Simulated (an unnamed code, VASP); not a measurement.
**One calculation of TiH5, two programs**

File INCAR:

```
  PREC = Accurate
  ENCUT = 600
  EDIFF = 1E-6
  ISMEAR = 0
  SIGMA = 0.1
  LREAL = F
  LASPH = T
  NELM = 100
  ALGO = Normal
  ISIF = 3
  LWAVE = F
  LCHARG = F
  GGA = PE
  IBRION = 2
  NSW = 90
  EDIFFG = -0.04
```

The input KPOINTS:

```
regular mesh
0
Gamma
  6 6 6
```

The input POSCAR:

```
TiH5
1.0
    0.0000000000      3.0272514000      3.0272514000
    3.0272514000      0.0000000000      3.0272514000
    3.0272514000      3.0272514000      0.0000000000
Ti H
1 5
Direct
    0.2500000000      0.2500000000      0.2500000000
    0.3727328200      0.8757557300      0.8757557300
    0.8757557300      0.3727328200      0.8757557300
    0.8757557300      0.8757557300      0.3727328200
    0.8757557300      0.8757557300      0.8757557300
    0.5000000000      0.5000000000      0.5000000000
```

Input for the unnamed code:

```yaml
crystal:
  lattice:
    - [0.0, 3.0272514, 3.0272514]
    - [3.0272514, 0.0, 3.0272514]
    - [3.0272514, 3.0272514, 0.0]
  atoms:
    - { symbol: Ti, position: [0.25, 0.25, 0.25] }
    - { symbol: H, position: [0.37273282, 0.87575573, 0.87575573] }
    - { symbol: H, position: [0.87575573, 0.37273282, 0.87575573] }
    - { symbol: H, position: [0.87575573, 0.87575573, 0.37273282] }
    - { symbol: H, position: [0.87575573, 0.87575573, 0.87575573] }
    - { symbol: H, position: [0.5, 0.5, 0.5] }
basis:
  ecutwfc: 420
kpoints:
  mp_grid: { grid: [6, 6, 6] }
hamiltonian:
  xc: pbe
scf:
  occupations: { method: gaussian, width: 0.1 }
  lower_state_search: "off"
output:
  forces: true
  stress: true
  eigenvalues: true
relax:
  adjacent_minimum: "off"
  f_tol: 0.04
  max_steps: 70
  cell: { stress_tol: 0.4 }
```

Change from the starting cell: species swapped into the Be5Fe type (F-43m, No. 216).

Alike in both runs: task relaxation of cell and atoms; functional PBE; k mesh 6 × 6 × 6; occupations gaussian, width 0.1 eV; no spin polarisation.

|  | VASP | unnamed code |
| --- | --- | --- |
| version | VASP 6.6.1 | unnamed code |
| potentials or method | VASP PAW PBE potentials, release 64 (Ti_sv, H), cutoff 600 eV | scalar-relativistic, plane waves, PAW |
| valence electrons in the cell | 17 | 17 |

```csv
,VASP,unnamed code,unnamed code less VASP
"gap on the k mesh at the Fermi level, each at its own relaxed structure (eV)",none,none,-
relaxed volume (Å³/atom),4.79,4.77,-0.019
relaxed length of the cell vector where the two differ most in proportion (Å),3.439,3.435,-0.0045
```

A gap of «none» marks a metal or a gap that the smearing closes.

Noted on VASP's run: the volume moved by over 15 %.

How long it took:

- unnamed code: 9.1 s of wall time on 1 thread of an Intel Xeon Platinum 8488C (Sapphire Rapids), started by `dft run input.yaml --threads 1 --pin off --max-ram 2560MiB --backend cpu --events-out ev --progress --plain --runs-dir out`.

Each time is that of a single run on a shared host, so it is rough. The unnamed code's time covers its whole relaxation, of 8 steps. The unnamed code was a development build.
